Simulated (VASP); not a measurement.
# O (P4/mmm) in VASP: single point with PBEsol+D3(BJ)

Aim: the single point of O with PBEsol+D3(BJ).

All numbers are computed with VASP 6.6.1; they aren't measurements. Logs are shortened: lines on timing, memory, paths and dates and some standing lists are left out, and cuts for length are marked.

## (1) The cell of the first run

It takes space group P4/mmm (No. 123, tetragonal). The conventional cell has a = 2.867 Å, b = 2.867 Å, c = 4.273 Å, α = 90.00°, β = 90.00°, γ = 90.00°. O (site symmetry 4/mmm) has 4 O at 2.87 Å within 3.8 Å.

## (2) Single point, PBEsol+D3(BJ)

File INCAR:

```
ALGO     = Normal         # electronic algorithm
EDIFF    = 1E-6           # SCF threshold, eV
ENCUT    = 600            # plane-wave cutoff, eV
GGA      = PS             # functional
GGA_COMPAT= False        
ISIF     = 2              # what is computed and relaxed
ISMEAR   = 1              # smearing method
IVDW     = 12             # dispersion correction
LASPH    = True           # aspherical terms in the spheres
LCHARG   = False          # write CHGCAR
LREAL    = False          # projectors in reciprocal space
LWAVE    = False          # write WAVECAR
NBANDS   = 13             # bands
NELM     = 120            # most SCF steps
PREC     = Accurate       # precision mode
SIGMA    = 0.15           # smearing width, eV
```

File KPOINTS:

```
k-points
0
Gamma
  8 8 8
```

File POSCAR:

```
O
1.0
   -2.0271060000      2.0271060000      4.2731640000
    2.0271060000     -2.0271060000      4.2731640000
    2.0271060000      2.0271060000     -4.2731640000
O
2
Direct
    0.5000000000      0.0000000000      0.5000000000
    0.0000000000      0.5000000000      0.5000000000
```

Potentials or basis: VASP PAW PBE potentials, release 64 (O).

Run with:

```
cat potpaw_PBE.64/O/POTCAR > POTCAR
mpirun -np 1 vasp_std > vasp.out
```

OUTCAR:

```text
EDIFF = 1E-6
   ENCUT = 600
   GGA = PS
   ISIF = 2
   ISMEAR = 1
   IVDW = 12
   LASPH = True
   LREAL = False
   NELM = 120
   PREC = Accurate
 IVDW          = 12

 ion  position               nearest neighbor table
   1  0.500  0.000  0.500-
   2  0.000  0.500  0.500-

  LATTYP: Found a body centered tetragonal cell.
 ALAT       =     4.0542120000
 C/A-ratio  =     2.1080121118

  Lattice vectors:

 A1 = (  -2.0271060000,   2.0271060000,   4.2731640000)
 A2 = (   2.0271060000,  -2.0271060000,   4.2731640000)
 A3 = (   2.0271060000,   2.0271060000,  -4.2731640000)

Analysis of symmetry for initial positions (statically):
=====================================================================
 Subroutine PRICEL returns following result:

  LATTYP: Found a simple tetragonal cell.
 ALAT       =     2.8667607976
 C/A-ratio  =     1.4905896591

  Lattice vectors:

 A1 = (  -2.0271060000,   2.0271060000,   0.0000000000)
 A2 = (   2.0271060000,   2.0271060000,   0.0000000000)
 A3 = (   0.0000000000,   0.0000000000,  -4.2731640000)

   2 primitive cells build up your supercell.

 Routine SETGRP: Setting up the symmetry group for a
 body centered tetragonal supercell.

 Subroutine GETGRP returns: Found 16 space group operations
 (whereof 16 operations were pure point group operations)
 out of a pool of 16 trial point group operations.

The static configuration has the point symmetry D_4h.

Analysis of symmetry for dynamics (positions and initial velocities):
=====================================================================
 Subroutine PRICEL returns following result:

  LATTYP: Found a simple tetragonal cell.
 ALAT       =     2.8667607976
 C/A-ratio  =     1.4905896591

  Lattice vectors:

 A1 = (  -2.0271060000,   2.0271060000,   0.0000000000)
 A2 = (   2.0271060000,   2.0271060000,   0.0000000000)
 A3 = (   0.0000000000,   0.0000000000,  -4.2731640000)

   2 primitive cells build up your supercell.

 Routine SETGRP: Setting up the symmetry group for a
 body centered tetragonal supercell.

 Subroutine GETGRP returns: Found 16 space group operations
 (whereof 16 operations were pure point group operations)
 out of a pool of 16 trial point group operations.

The dynamic configuration has the point symmetry D_4h.

 Subroutine INISYM returns: Found 16 space group operations
 (whereof 16 operations are pure point group operations),
 and found     2 'primitive' translations

----------------------------------------------------------------------------------------

                                     Primitive cell

  volume of cell :      35.1182

  direct lattice vectors                    reciprocal lattice vectors
    -2.027106000  2.027106000  0.000000000    -0.246657057  0.246657057  0.000000000
     2.027106000  2.027106000  0.000000000     0.246657057  0.246657057  0.000000000
     0.000000000  0.000000000 -4.273164000     0.000000000  0.000000000 -0.234018633

  length of vectors
     2.866760798  2.866760798  4.273164000     0.348825755  0.348825755  0.234018633

  position of ions in fractional coordinates (direct lattice)
     0.500000000  0.500000000  0.000000000

  ion indices of the primitive-cell ions
   primitive index   ion index
                 1           1

----------------------------------------------------------------------------------------

 KPOINTS: k-points

Automatic generation of k-mesh.
 Grid dimensions read from file:
 generate k-points for:    8    8    8

 Generating k-lattice:

  Cartesian coordinates                     Fractional coordinates (reciprocal lattice)
     0.000000000  0.030832132  0.014626165     0.125000000  0.000000000  0.000000000
     0.030832132  0.000000000  0.014626165     0.000000000  0.125000000  0.000000000
     0.030832132  0.030832132  0.000000000     0.000000000  0.000000000  0.125000000

  Length of vectors
     0.034125431  0.034125431  0.043603219

  Shift w.r.t. Gamma in fractional coordinates (k-lattice)
     0.000000000  0.000000000  0.000000000

 Subroutine IBZKPT returns following result:
 ===========================================

 Found     59 irreducible k-points:

 Following reciprocal coordinates:
            Coordinates               Weight
  0.000000  0.000000  0.000000      1.000000
  0.125000  0.000000  0.000000      8.000000
  0.250000  0.000000  0.000000      8.000000
  0.375000 -0.000000  0.000000      8.000000
  0.500000  0.000000  0.000000      4.000000
  0.125000  0.125000  0.000000      8.000000
[... 16 lines left out ...]
  0.250000  0.125000  0.125000     16.000000
  0.375000  0.125000  0.125000      8.000000
 [... further k-points ...]
   k-points           NKPTS =     59   k-points in BZ     NKDIM =     59   number of bands    NBANDS=     13
   number of dos      NEDOS =    301   number of ions     NIONS =      2
   total plane-waves  NPLWV =  74088
   dimension x,y,z NGX =    42 NGY =   42 NGZ =   42
   dimension x,y,z NGXF=    84 NGYF=   84 NGZF=   84
   ions per type =               2
   NGX,Y,Z   is equivalent  to a cutoff of  13.57, 13.57, 13.57 a.u.
   NGXF,Y,Z  is equivalent  to a cutoff of  27.14, 27.14, 27.14 a.u.
 SYSTEM =  unknown system
   PREC   = accura    normal or accurate (medium, high low for compatibility)
   ISTART =      0    job   : 0-new  1-cont  2-samecut
   ICHARG =      2    charge: 1-file 2-atom 10-const
   ISPIN  =      1    spin polarized calculation?
   LNONCOLLINEAR =      F non collinear calculations
   LSORBIT =      F    spin-orbit coupling
   LASPH  =      T    aspherical Exc in radial PAW
   ENCUT  =  600.0 eV  44.10 Ry    6.64 a.u.  10.28 10.28 10.28*2*pi/ulx,y,z
   NELM   =    120;   NELMIN=  2; NELMDL= -5     # of ELM steps
   EDIFF  = 0.1E-05   stopping-criterion for ELM
   LREAL  =      F    real-space projection
   EDIFFG = 0.1E-04   stopping-criterion for IOM
   NSW    =      0    number of steps for IOM
   IBRION =     -1    ionic relax: 0-MD 1-quasi-New 2-CG
   NFREE  =      0    steps in history (QN), initial steepest desc. (CG)
   ISIF   =      2    stress and relaxation
   ISYM   =      2    0-nonsym 1-usesym 2-fastsym
   POTIM  = 0.5000    time-step for ionic-motion
   TEBEG  =    0.0;   TEEND  =   0.0 temperature during run
   PSTRESS=    0.0 pullay stress
   NELECT =      12.0000    total number of electrons
   NUPDOWN=      -1.0000    fix difference up-down
   EMIN   =  10.00;   EMAX   =-10.00  energy-range for DOS
   EFERMI =   0.00;   METHOD = LEGACY
   ISMEAR =     1;   SIGMA  =   0.15  broadening in eV -4-tet -1-fermi 0-gaus
   EFERMI_NEDOS =   21; number of points for ismear=-14 and -15
   IALGO  =     38    algorithm
   IMIX   =      4    mixing-type and parameters
     AMIX     =   0.40;   BMIX     =  1.00
     AMIX_MAG =   1.60;   BMIX_MAG =  1.00
  volume/ion in A,a.u.               =      35.12       236.99
  Fermi-wavevector in a.u.,A,eV,Ry     =   0.908408  1.716643 11.227604  0.825206
  Thomas-Fermi vector in A             =   2.032331
   LORBIT       =      0    0 simple, 1 ext, 2 COOP (PROOUT), +10 PAW based schemes
   GGA     = PS    functional components
   LHFCALC =     F    Hartree Fock is set to
   AEXX    =    0.0000 exact exchange contribution
   IVDW    =    12    specifies the selected vdW correction
   LEPSILON=     F    determine dielectric tensor
   LRPA    =     F    only Hartree local field effects (RPA)
 non-spin polarized calculation
 Methfessel and Paxton  Order N= 1 SIGMA  =   0.15
  energy-cutoff  :      600.00
  volume of cell :       70.24
 maximum number of plane-waves:      2380
 NGX is ok and might be reduce to    42
   NGX = 21   NGY = 21   NGZ = 21

 number of electron      12.0000002 magnetization

 Free energy of the ion-electron system (eV)
  ---------------------------------------------------
  ext. energy  EPLUGINS =         0.00000000
  ---------------------------------------------------
  free energy    TOTEN  =        -1.98546842 eV

  energy without entropy =       -1.97826237  energy(sigma->0) =       -1.98306640

 E-fermi :  -7.0484     XC(G=0):  -5.2616

 val. band max:       -7.0508221507   @ k =  -0.2500   0.3750   0.2500
 cond. band min:      -7.0449044993   @ k =   0.5000   0.5000   0.1250
 fundamental gap:      0.0059176514
 Fermi energy:        -7.0483695183

 k-point     1 :       0.0000    0.0000    0.0000
  band No.  band energies     occupation
      1     -22.4774      2.00000
      2     -21.8572      2.00000
      3      -7.9032      2.00000
      4      -7.9032      2.00000
      5      -7.3902      2.00587
      6      -6.9121     -0.02577
      7      -6.6389     -0.00078
      8      -6.6389     -0.00078
      9       1.1761      0.00000
     10       8.1034      0.00000
     11       8.6306      0.00000
     12       9.3372      0.00000
     13       9.7113      0.00000

 k-point     2 :       0.1250    0.0000    0.0000
  band No.  band energies     occupation
      1     -22.4534      2.00000
      2     -21.8803      2.00000
      3      -7.8796      2.00000
      4      -7.8594      2.00000
      5      -7.3757      2.00849
      6      -6.9318      0.03214
      7      -6.7200     -0.00827
      8      -6.6918     -0.00394
      9       1.3912      0.00000
     10       7.9451      0.00000
     11       8.2915      0.00000
     12       8.6256      0.00000
     13       9.8702      0.00000

 k-point     3 :       0.2500    0.0000    0.0000
  band No.  band energies     occupation
      1     -22.3853      2.00000
      2     -21.9463      2.00000
      3      -7.8033      2.00000
      4      -7.7329      2.00000
      5      -7.3323      2.02227
      6      -6.9881      0.37674
      7      -6.9302      0.02637
      8      -6.8402     -0.06443
      9       1.9989      0.00000
     10       6.6892      0.00000
     11       7.9672      0.00000
     12       8.3479      0.00000
     13      10.3249      0.00000
[... 305 lines left out ...]
 k-point    23 :       0.2500    0.1250    0.1250
  band No.  band energies     occupation
      1     -22.2418      2.00000
      2     -22.0726      2.00000
      3      -8.1402      2.00000
      4      -7.8351      2.00000
      5      -7.2139      2.06563
      6      -7.0934      1.48357
      7      -6.9569      0.15133
      8      -6.5939     -0.00016
      9       3.4626      0.00000
     10       5.7290      0.00000
     11       7.9359      0.00000
     12       8.2689      0.00000
     13       8.5943      0.00000

 k-point    24 :       0.3750    0.1250    0.1250
  band No.  band energies     occupation
      1     -22.1557      2.00000
      2     -22.1557      2.00000
      3      -8.0454      2.00000
      4      -8.0454      2.00000
      5      -7.1538      1.92196
      6      -7.1538      1.92196
      7      -6.7364     -0.01226
      8      -6.7364     -0.01226
      9       4.5391      0.00000
     10       4.5391      0.00000
     11       8.3577      0.00000
     12       8.3577      0.00000
     13       8.5883      0.00000

 [... further k-points ...]

------------------------ aborting loop because EDIFF is reached ----------------------------------------

 Edisp (eV)   -0.03313

 E8    (eV) :    -0.0136

  FORCE on cell =-STRESS in cart. coord.  units (eV):
  Direction    XX          YY          ZZ          XY          YZ          ZX
  --------------------------------------------------------------------------------------
  -------------------------------------------------------------------------------------
  Total      -4.61014    -4.61014    -0.19625     0.00000    -0.00000     0.00000
  in kB    -105.16288  -105.16288    -4.47665     0.00000    -0.00000     0.00000
  external pressure =      -71.60 kB  Pullay stress =        0.00 kB

 VOLUME and BASIS-vectors are now :
 -----------------------------------------------------------------------------
  energy-cutoff  :      600.00
  volume of cell :       70.24
      direct lattice vectors                 reciprocal lattice vectors
    -2.027106000  2.027106000  4.273164000     0.000000000  0.246657057  0.117009317
     2.027106000 -2.027106000  4.273164000     0.246657057  0.000000000  0.117009317
     2.027106000  2.027106000 -4.273164000     0.246657057  0.246657057  0.000000000

 POSITION                                       TOTAL-FORCE (eV/Angst)
 -----------------------------------------------------------------------------------
      0.00000      2.02711      0.00000         0.000000     -0.000000      0.000000
      2.02711      0.00000      0.00000        -0.000000      0.000000     -0.000000
 -----------------------------------------------------------------------------------
    total drift:                               -0.000000     -0.000000      0.000000

  FREE ENERGIE OF THE ION-ELECTRON SYSTEM (eV)
  ---------------------------------------------------
  free  energy   TOTEN  =        -2.0185994477 eV

  energy  without entropy=       -2.0113934053  energy(sigma->0) =       -2.01619743
```

It took 60 s on 1 thread of AMD EPYC 7R13, shared host; peak memory 0.27 GiB.

What came out:

```
Free energy                : -2.0186 eV
Pressure                   : -7.2 GPa
Band gap on the k mesh     : zero (bands 6 and 7 overlap by 0.40 eV)
Dispersion energy per atom : -0.017 eV
```

Levels at points of the mesh, in eV from the Fermi level:
```tsv
k point	band 2	band 3	band 4	band 5	band 6	band 7	band 8	band 9	band 10	band 11
(0.00, 0.00, 0.00)	-14.81	-0.85	-0.85	-0.34	0.14	0.41	0.41	8.22	15.15	15.68
(0.50, 0.00, 0.00)	-15.12	-0.41	-0.41	-0.25	-0.25	-0.12	-0.12	11.08	11.08	15.03
(0.50, 0.50, 0.00)	-15.10	-1.29	-1.26	-0.15	-0.03	0.56	0.57	12.74	12.79	12.91
(0.50, 0.50, 0.50)	-14.81	-0.87	-0.87	-0.55	0.21	0.41	0.41	10.12	11.32	14.17
```

Caveat: three body term missing; the stress differs along the axes, from -11 to -0 GPa; the nearest neighbours stand farther apart than a usual bond; the PAW data sets were made with another functional, which shifts forces and pressure a little.
